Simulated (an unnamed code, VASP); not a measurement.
# Two plane-wave programs on Ga2O3

```
Ga O
1.0
     6.14744   -1.52861    0.00000
     6.14744    1.52861    0.00000
    -1.39517    0.00000    5.66729
Ga O
4 6
Direct
  0.09111 0.09111 0.79551
  0.90889 0.90889 0.20449
  0.65880 0.65880 0.31375
  0.34120 0.34120 0.68625
  0.16682 0.16682 0.10930
  0.83318 0.83318 0.89070
  0.17279 0.17279 0.56173
  0.82721 0.82721 0.43827
  0.49608 0.49608 0.25483
  0.50392 0.50392 0.74517
```

Change from the starting cell: volume scaled by 1.02, ions relaxed.

Alike in both runs: functional PBE; k mesh 10 × 10 × 6; occupations fermi-dirac, width 0.02 eV; no spin polarisation.

The unnamed code relaxed the structure, and its values are those at the end. VASP's run is a single point on that final structure, the one shown.

|  | VASP | unnamed code |
| --- | --- | --- |
| version | VASP 6.6.1 | unnamed code |
| potentials or method | VASP PAW PBE potentials, release 64 (Ga_d, O) | plane-wave PAW, scalar-relativistic |
| plane-wave cutoff (eV) | 520 | 420 |
| valence electrons in the cell | 88 | 88 |

|  | VASP | unnamed code | unnamed code less VASP |
| --- | --- | --- | --- |
| gap on the k mesh at the Fermi level (eV) | 2.21 | 2.23 | +0.016 |
| pressure (GPa) | 5.4 | 4.8 | -0.65 |
| rms of the force components (eV/Å) | 0.009 | 0.003 | -0.0060 |

With one functional, cell and mesh, what is left measures potentials, basis and numerics. The unnamed code's warnings: stress scf threshold loose.

How long it took:

- unnamed code: 25 s of wall time on 4 threads of an AMD EPYC 9R14 (Zen 4), started by `dft run input.yaml --threads 4 --pin off --max-ram 8192MiB --backend cpu --events-out ev --progress --plain --runs-dir out`.

Each time is that of a single run on a host shared with other jobs, which can slow it. The unnamed code's time covers its whole relaxation, of 4 steps. The unnamed code was a development build.
